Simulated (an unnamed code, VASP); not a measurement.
# SiC: VASP beside the unnamed code

```
CELL_PARAMETERS angstrom
4.32920 0.04638 0.14351
-0.04638 -4.31664 -0.03667
-0.14351 -0.03667 -4.40242
ATOMIC_POSITIONS crystal
Si 0.00299 0.01593 0.96174
Si 0.49052 0.54285 0.01626
Si 0.48931 0.97720 0.48492
Si 0.02195 0.50200 0.50387
C 0.75129 0.75656 0.76812
C 0.23246 0.21295 0.73017
C 0.26804 0.74461 0.28517
C 0.74343 0.24790 0.24975
```

Change from the starting cell: all atoms moved at random (sigma 0.1 Å a component), cell strained at random (sigma 0.03).

Alike in both runs: task single point; functional PBE; k mesh 6 × 6 × 6; occupations gaussian, width 0.05 eV; no spin polarisation.

|  | VASP | unnamed code |
| --- | --- | --- |
| version | VASP 6.6.1 | unnamed code |
| potentials or method | VASP PAW PBE potentials, release 64 (Si, C) | scalar-relativistic, plane waves, PAW |
| plane-wave cutoff (eV) | 600 | 420 |
| valence electrons in the cell | 32 | 32 |

```tsv
	VASP	unnamed code	unnamed code less VASP
gap on the k mesh at the Fermi level (eV)	0.29	0.29	+0.003
least direct gap on the mesh (eV)	0.38	0.39	+0.001
pressure (GPa)	15.1	15.3	+0.25
traceless stress, the component that is largest in VASP (GPa)	-17.51	-17.51	+0.001
rms of the force components (eV/Å)	3.164	3.170	+0.0055
```

Atom by atom the forces differ by 0.008 eV/Å (rms over components).

Time and hardware:

- unnamed code: 24 s of wall time on 2 threads of an Intel Xeon at 2.5 GHz (Skylake/Cascade Lake), started by `dft run input.yaml --threads 2 --pin off --max-ram 5120MiB --backend cpu --events-out ev --progress --plain --runs-dir out`.

Each time is that of a single run on a shared host, so it is rough. A run may also have computed things that aren't shown. The unnamed code was a development build. These times show the scale of the cost.
